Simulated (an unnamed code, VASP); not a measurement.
# Two plane-wave programs on AlN

```
Al N
1.0
     3.11300    0.00000    0.00000
    -1.55650    2.69594    0.00000
     0.00000    0.00000    4.98100
Al N
2 2
Direct
  0.33333 0.66667 0.00000
  0.66667 0.33333 0.50000
  0.33333 0.66667 0.38000
  0.66667 0.33333 0.88000
```

Alike in both runs: task single point; functional r2SCAN; k mesh 12 × 12 × 4; no spin polarisation.

```csv
,VASP,unnamed code
version,VASP 6.6.1,unnamed code
potentials or method,"VASP PAW PBE potentials, release 64 (Al, N), cutoff 660 eV","plane waves, PAW"
occupations,"gaussian, width 0.01 eV",fixed
valence electrons in the cell,16,16
```

|  | VASP | unnamed code | unnamed code less VASP |
| --- | --- | --- | --- |
| pressure (GPa) | -1.3 | -0.9 | +0.36 |
| traceless stress, the component that is largest in VASP (GPa) | 1.20 | 1.18 | -0.017 |
| rms of the force components (eV/Å) | 0.070 | 0.071 | +0.0005 |

VASP's potentials were made for PBE, not for r2SCAN. Atom by atom the forces differ by 0.000 eV/Å (rms over components).
